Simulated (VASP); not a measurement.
# Ag3BiAs (P6mm) in VASP: single point with PBE

Aim: the single point of Ag3BiAs with PBE.

Program: VASP 6.6.1. These are calculated values, not measurements. Logs are shortened: lines on timing, memory, paths and dates and some standing lists are left out, and cuts for length are marked.

## 1. The cell of the first run

It takes space group P6mm (No. 183, hexagonal). Conventional cell: a = 4.555 Å, b = 4.555 Å, c = 8.422 Å, α = 90.00°, β = 90.00°, γ = 120.00°. Within 3.3 Å of Ag (site symmetry 6mm) lie 1 As at 2.52 Å and 1 Bi at 2.81 Å. Ag (site symmetry 3m) has 3 Ag at 2.63 Å and 3 As at 2.90 Å and 3 Bi at 3.22 Å within 3.5 Å. Bi (site symmetry 6mm) has 7 Ag at 2.81 to 3.22 Å and 1 As at 3.09 Å within 3.7 Å. As (site symmetry 6mm) has 7 Ag at 2.52 to 2.90 Å and 1 Bi at 3.09 Å within 3.3 Å.

The cell was generated, and may not be a known phase.

## 2. Single point, PBE

File INCAR:

```
ALGO = Normal ; EDIFF = 1E-6
ENCUT = 500 ; GGA = PE
GGA_COMPAT = False ; ISIF = 2
ISMEAR = 0 ; LASPH = True
LCHARG = False ; LREAL = False
LWAVE = False ; NBANDS = 34
NELM = 120 ; PREC = Accurate
SIGMA = 0.2
```

File KPOINTS:

```
k-points
0
Gamma
  4 4 3
```

File POSCAR:

```
Ag3BiAs
1.0
    4.5548146504      0.0000000000      0.0000000000
   -2.2774073252      3.9445851967      0.0000000000
    0.0000000000      0.0000000000      8.4219722176
Ag Bi As
3 1 1
Direct
    0.0000000000      0.0000000000      0.1767782610
    0.3333333333      0.6666666667      0.7318231153
    0.6666666667      0.3333333333      0.7318231153
    0.0000000000      0.0000000000      0.5101576789
    0.0000000000      0.0000000000      0.8774072694
```

Potentials or basis: VASP PAW PBE potentials, release 64 (Ag, Bi_d, As).

Run with:

```sh
> cat potpaw_PBE.64/Ag/POTCAR potpaw_PBE.64/Bi_d/POTCAR potpaw_PBE.64/As/POTCAR > POTCAR
> mpirun -np 1 vasp_std > vasp.out
```

OUTCAR:

```text
EDIFF = 1E-6
   ENCUT = 500
   GGA = PE
   ISIF = 2
   ISMEAR = 0
   LASPH = True
   LREAL = False
   NELM = 120
   PREC = Accurate

 ion  position               nearest neighbor table
   1  0.000  0.000  0.177-   5 2.52   4 2.81
   2  0.333  0.667  0.732-   3 2.63   3 2.63   3 2.63   5 2.90   5 2.90   5 2.90   4 3.22   4 3.22
                             4 3.22
   3  0.667  0.333  0.732-   2 2.63   2 2.63   2 2.63   5 2.90   5 2.90   5 2.90   4 3.22   4 3.22
                             4 3.22
   4  0.000  0.000  0.510-   1 2.81   5 3.09   3 3.22   2 3.22   2 3.22   3 3.22   3 3.22   2 3.22

   5  0.000  0.000  0.877-   1 2.52   2 2.90   3 2.90   2 2.90   3 2.90   3 2.90   2 2.90   4 3.09

  LATTYP: Found a hexagonal cell.
 ALAT       =     4.5548146504
 C/A-ratio  =     1.8490263302

  Lattice vectors:

 A1 = (   4.5548146504,   0.0000000000,   0.0000000000)
 A2 = (  -2.2774073252,   3.9445851967,   0.0000000000)
 A3 = (   0.0000000000,   0.0000000000,   8.4219722176)

Analysis of symmetry for initial positions (statically):
=====================================================================
 Subroutine PRICEL returns:
 Original cell was already a primitive cell.

 Routine SETGRP: Setting up the symmetry group for a
 hexagonal supercell.

 Subroutine GETGRP returns: Found 12 space group operations
 (whereof 12 operations were pure point group operations)
 out of a pool of 24 trial point group operations.

The static configuration has the point symmetry C_6v.

Analysis of symmetry for dynamics (positions and initial velocities):
=====================================================================
 Subroutine PRICEL returns:
 Original cell was already a primitive cell.

 Routine SETGRP: Setting up the symmetry group for a
 hexagonal supercell.

 Subroutine GETGRP returns: Found 12 space group operations
 (whereof 12 operations were pure point group operations)
 out of a pool of 24 trial point group operations.

The dynamic configuration has the point symmetry C_6v.

 Subroutine INISYM returns: Found 12 space group operations
 (whereof 12 operations are pure point group operations),
 and found     1 'primitive' translations

----------------------------------------------------------------------------------------

                                     Primitive cell

  volume of cell :     151.3163

  direct lattice vectors                    reciprocal lattice vectors
     4.554814650  0.000000000  0.000000000     0.219547902  0.126756040  0.000000000
    -2.277407325  3.944585197  0.000000000     0.000000000  0.253512081  0.000000000
     0.000000000  0.000000000  8.421972218     0.000000000  0.000000000  0.118737034

  length of vectors
     4.554814650  4.554814650  8.421972218     0.253512081  0.253512081  0.118737034

  position of ions in fractional coordinates (direct lattice)
     0.000000000  0.000000000  0.176778261
     0.333333333  0.666666667  0.731823115
     0.666666667  0.333333333  0.731823115
     0.000000000  0.000000000  0.510157679
     0.000000000  0.000000000  0.877407269

  ion indices of the primitive-cell ions
   primitive index   ion index
                 1           1
                 2           2
                 3           3
                 4           4
                 5           5

----------------------------------------------------------------------------------------

 KPOINTS: k-points

Automatic generation of k-mesh.
 Grid dimensions read from file:
 generate k-points for:    4    4    3

 Generating k-lattice:

  Cartesian coordinates                     Fractional coordinates (reciprocal lattice)
     0.054886975  0.031689010  0.000000000     0.250000000  0.000000000  0.000000000
     0.000000000  0.063378020  0.000000000     0.000000000  0.250000000  0.000000000
     0.000000000  0.000000000  0.039579011     0.000000000  0.000000000  0.333333333

  Length of vectors
     0.063378020  0.063378020  0.039579011

  Shift w.r.t. Gamma in fractional coordinates (k-lattice)
     0.000000000  0.000000000  0.000000000

 Subroutine IBZKPT returns following result:
 ===========================================

 Found      8 irreducible k-points:

 Following reciprocal coordinates:
            Coordinates               Weight
  0.000000  0.000000  0.000000      1.000000
  0.250000  0.000000  0.000000      6.000000
  0.500000  0.000000  0.000000      3.000000
  0.250000  0.250000  0.000000      6.000000
  0.000000  0.000000  0.333333      2.000000
  0.250000  0.000000  0.333333     12.000000
  0.500000  0.000000  0.333333      6.000000
  0.250000  0.250000  0.333333     12.000000
   k-points           NKPTS =      8   k-points in BZ     NKDIM =      8   number of bands    NBANDS=     34
   number of dos      NEDOS =    301   number of ions     NIONS =      5
   total plane-waves  NPLWV =  82944
   dimension x,y,z NGX =    36 NGY =   36 NGZ =   64
   dimension x,y,z NGXF=    72 NGYF=   72 NGZF=  128
   ions per type =               3   1   1
   NGX,Y,Z   is equivalent  to a cutoff of  13.14, 13.14, 12.63 a.u.
   NGXF,Y,Z  is equivalent  to a cutoff of  26.28, 26.28, 25.27 a.u.
 SYSTEM =  unknown system
   PREC   = accura    normal or accurate (medium, high low for compatibility)
   ISTART =      0    job   : 0-new  1-cont  2-samecut
   ICHARG =      2    charge: 1-file 2-atom 10-const
   ISPIN  =      1    spin polarized calculation?
   LNONCOLLINEAR =      F non collinear calculations
   LSORBIT =      F    spin-orbit coupling
   LASPH  =      T    aspherical Exc in radial PAW
   ENCUT  =  500.0 eV  36.75 Ry    6.06 a.u.   8.30  8.30 15.36*2*pi/ulx,y,z
   NELM   =    120;   NELMIN=  2; NELMDL= -5     # of ELM steps
   EDIFF  = 0.1E-05   stopping-criterion for ELM
   LREAL  =      F    real-space projection
   EDIFFG = 0.1E-04   stopping-criterion for IOM
   NSW    =      0    number of steps for IOM
   IBRION =     -1    ionic relax: 0-MD 1-quasi-New 2-CG
   NFREE  =      0    steps in history (QN), initial steepest desc. (CG)
   ISIF   =      2    stress and relaxation
   ISYM   =      2    0-nonsym 1-usesym 2-fastsym
   POTIM  = 0.5000    time-step for ionic-motion
   TEBEG  =    0.0;   TEEND  =   0.0 temperature during run
   PSTRESS=    0.0 pullay stress
   NELECT =      53.0000    total number of electrons
   NUPDOWN=      -1.0000    fix difference up-down
   EMIN   =  10.00;   EMAX   =-10.00  energy-range for DOS
   EFERMI =   0.00;   METHOD = LEGACY
   ISMEAR =     0;   SIGMA  =   0.20  broadening in eV -4-tet -1-fermi 0-gaus
   EFERMI_NEDOS =   21; number of points for ismear=-14 and -15
   IALGO  =     38    algorithm
   IMIX   =      4    mixing-type and parameters
     AMIX     =   0.40;   BMIX     =  1.00
     AMIX_MAG =   1.60;   BMIX_MAG =  1.00
  volume/ion in A,a.u.               =      30.26       204.23
  Fermi-wavevector in a.u.,A,eV,Ry     =   1.153997  2.180739 18.119015  1.331710
  Thomas-Fermi vector in A             =   2.290637
   LORBIT       =      0    0 simple, 1 ext, 2 COOP (PROOUT), +10 PAW based schemes
   GGA     = PE    functional components
   LHFCALC =     F    Hartree Fock is set to
   AEXX    =    0.0000 exact exchange contribution
   IVDW    =     0    specifies the selected vdW correction
   LEPSILON=     F    determine dielectric tensor
   LRPA    =     F    only Hartree local field effects (RPA)
 non-spin polarized calculation
 Gauss-broadening in eV      SIGMA  =   0.20
  energy-cutoff  :      500.00
  volume of cell :      151.32
 maximum number of plane-waves:      3853
 NGX is ok and might be reduce to    36

 number of electron      52.9999996 magnetization

 Free energy of the ion-electron system (eV)
  ---------------------------------------------------
  ext. energy  EPLUGINS =         0.00000000
  ---------------------------------------------------
  free energy    TOTEN  =       -14.60848296 eV

  energy without entropy =      -14.56204423  energy(sigma->0) =      -14.58526359

 E-fermi :   3.6083     XC(G=0):  -8.8904

 val. band max:        3.4679586291   @ k =   0.5000   0.0000   0.3333
 cond. band min:       3.7258458724   @ k =   0.2500   0.2500   0.3333
 fundamental gap:      0.2578872434
 Fermi energy:         3.6082563925

 k-point     1 :       0.0000    0.0000    0.0000
  band No.  band energies     occupation
      1     -19.2032      2.00000
      2     -19.2032      2.00000
      3     -19.1809      2.00000
      4     -19.1677      2.00000
      5     -19.1677      2.00000
      6      -8.1189      2.00000
[... 26 lines left out ...]
     33       7.8516      0.00000
     34      10.2649      0.00000

 k-point     2 :       0.2500    0.0000    0.0000
  band No.  band energies     occupation
      1     -19.2032      2.00000
      2     -19.1991      2.00000
      3     -19.1787      2.00000
      4     -19.1691      2.00000
      5     -19.1680      2.00000
      6      -7.8786      2.00000
[... 26 lines left out ...]
     33       8.7660      0.00000
     34       9.0668      0.00000

 k-point     3 :       0.5000    0.0000    0.0000
  band No.  band energies     occupation
      1     -19.2035      2.00000
      2     -19.1951      2.00000
      3     -19.1763      2.00000
      4     -19.1706      2.00000
      5     -19.1683      2.00000
      6      -7.6216      2.00000
[... 26 lines left out ...]
     33       8.5759      0.00000
     34       9.1527      0.00000

 k-point     4 :       0.2500    0.2500    0.0000
  band No.  band energies     occupation
      1     -19.2011      2.00000
      2     -19.1972      2.00000
      3     -19.1766      2.00000
      4     -19.1700      2.00000
      5     -19.1689      2.00000
      6      -7.6334      2.00000
[... 26 lines left out ...]
     33       8.6007      0.00000
     34       9.9939      0.00000

 k-point     5 :       0.0000    0.0000    0.3333
  band No.  band energies     occupation
      1     -19.2032      2.00000
      2     -19.2032      2.00000
      3     -19.1809      2.00000
      4     -19.1676      2.00000
      5     -19.1676      2.00000
      6      -8.0641      2.00000
[... 26 lines left out ...]
     33       8.3107      0.00000
     34      10.2956      0.00000

 k-point     6 :       0.2500    0.0000    0.3333
  band No.  band energies     occupation
      1     -19.2032      2.00000
      2     -19.1991      2.00000
      3     -19.1787      2.00000
      4     -19.1691      2.00000
      5     -19.1680      2.00000
      6      -7.8187      2.00000
[... 26 lines left out ...]
     33       9.1679      0.00000
     34       9.4571      0.00000

 k-point     7 :       0.5000    0.0000    0.3333
  band No.  band energies     occupation
      1     -19.2035      2.00000
      2     -19.1950      2.00000
      3     -19.1763      2.00000
      4     -19.1706      2.00000
      5     -19.1683      2.00000
      6      -7.5558      2.00000
[... 26 lines left out ...]
     33       9.0929      0.00000
     34       9.3276      0.00000

 k-point     8 :       0.2500    0.2500    0.3333
  band No.  band energies     occupation
      1     -19.2010      2.00000
      2     -19.1972      2.00000
      3     -19.1766      2.00000
      4     -19.1700      2.00000
      5     -19.1689      2.00000
      6      -7.5682      2.00000
[... 26 lines left out ...]
     33       8.8873      0.00000
     34       9.3278      0.00000

------------------------ aborting loop because EDIFF is reached ----------------------------------------

  FORCE on cell =-STRESS in cart. coord.  units (eV):
  Direction    XX          YY          ZZ          XY          YZ          ZX
  --------------------------------------------------------------------------------------
  -------------------------------------------------------------------------------------
  Total       -0.1194451     -0.1194451      0.0937054      0.0000000      0.0000000      0.0000000
  in kB       -1.2647157     -1.2647157      0.9921778      0.0000000      0.0000000      0.0000000
  external PRESSURE =      -0.5124179 kB  Pullay stress =       0.0000000 kB

 VOLUME and BASIS-vectors are now :
 -----------------------------------------------------------------------------
  energy-cutoff  :      500.00
  volume of cell :      151.32
      direct lattice vectors                 reciprocal lattice vectors
     4.554814650  0.000000000  0.000000000     0.219547902  0.126756040  0.000000000
    -2.277407325  3.944585197  0.000000000     0.000000000  0.253512081  0.000000000
     0.000000000  0.000000000  8.421972218     0.000000000  0.000000000  0.118737034

 POSITION                                       TOTAL-FORCE (eV/Angst)
 -----------------------------------------------------------------------------------
      0.00000      0.00000      1.48882        -0.000000     -0.000000      0.021034
     -0.00000      2.62972      6.16339        -0.000000      0.000000     -0.007413
      2.27741      1.31486      6.16339         0.000000     -0.000000     -0.007413
      0.00000      0.00000      4.29653        -0.000000     -0.000000      0.024802
      0.00000      0.00000      7.38950         0.000000     -0.000000     -0.031010
 -----------------------------------------------------------------------------------
    total drift:                               -0.000000     -0.000000      0.000154

  FREE ENERGIE OF THE ION-ELECTRON SYSTEM (eV)
  ---------------------------------------------------
  free  energy   TOTEN  =       -14.6084829637 eV

  energy  without entropy=      -14.5620442257  energy(sigma->0) =      -14.58526359
```

Run time: 71 s. Hardware: 1 thread of Intel Xeon 8481C, shared host; peak memory 0.28 GiB.

What came out:

| Property | Result |
| --- | --- |
| Free energy | -14.6085 eV |
| Pressure | -0.1 GPa |
| Largest force | 0.031 eV/Å |
| Band gap on the k mesh | zero (an odd number of electrons rules out a gap without spin polarisation) |

Forces on the atoms (eV/Å):
```
Ag   0.000  0.000  0.021
Ag   0.000  0.000 -0.007
Ag   0.000  0.000 -0.007
Bi   0.000  0.000  0.025
As   0.000  0.000 -0.031
```

Stress tensor (GPa, compression positive):
```
-0.13  0.00  0.00
 0.00 -0.13  0.00
 0.00  0.00  0.10
```

Levels at points of the mesh, in eV from the Fermi level:
```
           k point  band 23  band 24  band 25  band 26  band 27  band 28  band 29  band 30
(0.00, 0.00, 0.00)    -2.71    -0.47     0.39     0.48     0.48     1.48     1.48     2.59
(0.50, 0.00, 0.00)    -2.99    -1.97    -1.81    -1.22     1.11     1.22     1.45     1.83
```

Caveat: the k points lie up to 0.40 Å⁻¹ apart, too coarse for converged energies and pressures of a metal; spin-orbit coupling is left out, which moves the levels of the heavy elements.

The gap in the log of VASP goes by the Fermi energy; the results here count the filled bands.